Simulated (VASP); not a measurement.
## Cr3Co: single point with PBE

The system is Cr3Co.

```xyz
4
Lattice="3.5655 0.0000 0.0000 0.0000 3.5655 0.0000 0.0000 0.0000 3.5655" Properties=species:S:1:pos:R:3 pbc="T T T"
Cr    0.0000    1.7827    1.7827
Cr    1.7827    0.0000    1.7827
Cr    1.7827    1.7827    0.0000
Co    0.0000    0.0000    0.0000
```

| Property | Result |
| --- | --- |
| Program | VASP 6.6.1 |
| Task | single point |
| Functional | PBE |
| Potentials or basis | VASP PAW PBE potentials, release 64 (Cr_pv, Co) |
| Cutoff | 520 eV |
| k mesh | 12 × 12 × 12 |
| Occupations | gaussian, width 0.1 eV |
| Spin | collinear spin, ferromagnetic start |
| Starting moments | [4.5, 4.5, 4.5, 3.5] μB |

| Item | Value |
| --- | --- |
| Pressure | -0.4 GPa |
| Net moment | -0.01 μB per cell |
| Valence electrons inside the program's atomic spheres | Cr 11.02; Co 8.46 |

Levels at points of the mesh, in eV from the Fermi level:
Spin up:
```csv
k point,band 19,band 20,band 21,band 22,band 23,band 24,band 25,band 26
"(0.00, 0.00, 0.00)",-0.93,0.46,0.46,1.84,1.84,1.84,2.06,2.06
"(0.50, 0.00, 0.00)",-1.76,-0.99,0.11,0.16,0.16,0.67,0.85,0.88
"(0.50, 0.50, 0.00)",-1.63,-1.40,-1.40,-1.02,0.45,0.45,0.47,0.48
"(0.50, 0.50, 0.50)",-0.64,-0.64,-0.64,0.56,0.56,0.56,1.00,1.73
```
Spin down:
```tsv
k point	band 19	band 20	band 21	band 22	band 23	band 24	band 25	band 26
(0.00, 0.00, 0.00)	-0.94	0.46	0.46	1.84	1.84	1.84	2.06	2.06
(0.50, 0.00, 0.00)	-1.76	-1.00	0.11	0.16	0.16	0.67	0.84	0.88
(0.50, 0.50, 0.00)	-1.63	-1.40	-1.40	-1.02	0.45	0.45	0.47	0.48
(0.50, 0.50, 0.50)	-0.64	-0.64	-0.64	0.56	0.56	0.56	1.00	1.73
```

Wall time 3.9 min on 1 thread of Intel(R) Xeon(R) Platinum 8488C (Sapphire Rapids), on a shared host, peak memory 0.31 GiB.

Caveat: the moments typed at the start vanished in this run.
